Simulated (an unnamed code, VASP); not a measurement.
**TiC: VASP beside the unnamed code**

Contents of INCAR:

```
ALGO = Normal ; EDIFF = 1E-8
ENCUT = 520 ; GGA = PS
ISIF = 2 ; ISMEAR = -1
LASPH = T ; LCHARG = F
LEFG = T ; LREAL = F
LWAVE = F ; NBANDS = 15
NELM = 60 ; PREC = Accurate
SIGMA = 0.03
```

The input KPOINTS:

```
k-points
0
Gamma
  14 14 14
```

POSCAR

```
TiC
1.0
    0.0000000000      2.1207200000      2.1640000000
    2.1207200000      0.0000000000      2.1640000000
    2.1207200000      2.1207200000      0.0000000000
Ti C
1 1
Direct
    0.0000000000      0.0000000000      0.0000000000
    0.5000000000      0.5000000000      0.5000000000
```

Input for the unnamed code:

```yaml
crystal:
  lattice:
    - [0.0, 2.12072, 2.164]
    - [2.12072, 0.0, 2.164]
    - [2.12072, 2.12072, 0.0]
  atoms:
    - { symbol: Ti, position: [0.0, 0.0, 0.0] }
    - { symbol: C, position: [0.5, 0.5, 0.5] }
kpoints:
  mp_grid: { grid: [14, 14, 14] }
scf:
  occupations: { method: fermi_dirac, width: 0.03 }
hamiltonian:
  xc: pbesol
  pseudopotentials: { kind: all_electron, datasets: crystal }
output:
  forces: true
  stress: true
  eigenvalues: true
  efg: { contact_densities: true }
```

Change from the starting cell: equal xx and yy strain of -2 %, crystal datasets.

Alike in both runs: task electric field gradients; functional PBEsol; k mesh 14 × 14 × 14; occupations fermi-dirac, width 0.03 eV; no spin polarisation.

|  | VASP | unnamed code |
| --- | --- | --- |
| version | VASP 6.6.1 | unnamed code |
| potentials or method | VASP PAW PBE potentials, release 64 (Ti_sv, C), cutoff 520 eV | all-electron PAW with datasets made for the crystal, scalar-relativistic |

The unnamed code gave:

* pressure (GPa): 4.7
* traceless stress, the component that is largest in VASP (GPa): -6.01
* size of Vzz on the site where it differs most (V/Å²): 17.1

**Question.** What did VASP give for the same quantities?

**Answer.** Pressure (GPa): 4.9; traceless stress, the component that is largest in VASP (GPa): -6.03; size of Vzz on the site where it differs most (V/Å²): 16.3.

VASP's potentials were made for PBE, not for PBEsol. The unnamed code ran all-electron here, and VASP with PAW potentials.

Cost of the runs:

|  | VASP | unnamed code |
| --- | --- | --- |
| wall time | not given | 18 s |
| run on | 1 core | 1 thread |
| processor | Intel Xeon Platinum 8259CL (Skylake/Cascade Lake) | Arm Neoverse V2 |
| launch command | `mpirun -np 1 vasp_std > vasp.out` | `dft run input.yaml --threads 1 --pin off --max-ram 3072MiB --backend cpu --events-out ev --progress --plain --runs-dir out` |

Each time is that of a single run on a shared host, so it is rough. A run may also have computed things that aren't shown. The unnamed code was a development build.
